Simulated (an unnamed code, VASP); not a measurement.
# Cd2S in VASP and in the unnamed code

INCAR

```
ALGO = Normal
EDIFF = 1E-6
ENCUT = 520
GGA = PS
ISIF = 2
ISMEAR = 0
LASPH = True
LCHARG = False
LREAL = False
LWAVE = False
NBANDS = 22
NELM = 60
PREC = Accurate
SIGMA = 0.05
```

File KPOINTS:

```
k-points
0
Gamma
  12 12 6
```

The input POSCAR:

```
Cd2S
1.0
    3.9626700490      0.0000000000      0.0000000000
   -1.9813350245      3.4317729293      0.0000000000
    0.0000000000      0.0000000000      5.8091920000
Cd S
2 1
Direct
    0.6666666700      0.3333333300      0.5787350000
    0.3446893095      0.6666666700      0.9327170000
    0.3333333300      0.6666666700      0.3657050000
```

Input for the unnamed code:

```yaml
crystal:
  lattice:
    - [3.962670049, 0.0, 0.0]
    - [-1.9813350245, 3.4317729293, 0.0]
    - [0.0, 0.0, 5.809192]
  atoms:
    - { symbol: Cd, position: [0.66666667, 0.33333333, 0.578735] }
    - { symbol: Cd, position: [0.3446893095, 0.66666667, 0.932717] }
    - { symbol: S, position: [0.33333333, 0.66666667, 0.365705] }
basis:
  ecutwfc: 420
kpoints:
  mp_grid: { grid: [12, 12, 6] }
hamiltonian:
  xc: pbesol
scf:
  occupations: { method: gaussian, width: 0.05 }
output:
  forces: true
  stress: true
  eigenvalues: true
  write_density: true
  write_potential: true
  elf: true
  volumetric_format: npy
```

Change from the starting cell: one atom moved.

Alike in both runs: task single point; functional PBEsol; k mesh 12 × 12 × 6; occupations gaussian, width 0.05 eV; no spin polarisation.

|  | VASP | unnamed code |
| --- | --- | --- |
| version | VASP 6.6.1 | unnamed code |
| potentials or method | VASP PAW PBE potentials, release 64 (Cd, S) | scalar-relativistic, plane waves, PAW |
| plane-wave cutoff (eV) | 520 | 420 |
| valence electrons in the cell | 30 | 46 |

|  | VASP | unnamed code | unnamed code less VASP |
| --- | --- | --- | --- |
| gap on the k mesh at the Fermi level (eV) | 0.08 | 0.09 | +0.005 |
| least direct gap on the mesh (eV) | 0.37 | 0.38 | +0.007 |
| pressure (GPa) | -2.8 | -3.0 | -0.27 |
| traceless stress, the component that is largest in VASP (GPa) | -0.54 | -0.63 | -0.085 |
| rms of the force components (eV/Å) | 0.051 | 0.059 | +0.0083 |

VASP's potentials were made for PBE, not for PBEsol. Atom by atom the forces differ by 0.011 eV/Å (rms over components). The functional is the same, so the differences come from potentials, cutoffs and numerics. VASP's potentials hold 30 valence electrons a cell and the unnamed code's 46, so a difference there can come from the potentials and not from the codes.

Run times:

- unnamed code: 159 s of wall time on 1 thread (processor not recorded), started by `dft run input.yaml --threads 1 --pin off --max-ram 1331MiB --backend cpu --events-out ev --progress --plain --runs-dir out`.

Each time is that of a single run on a shared host, so it is rough. A time includes anything else that the run computed. The unnamed code was a development build.
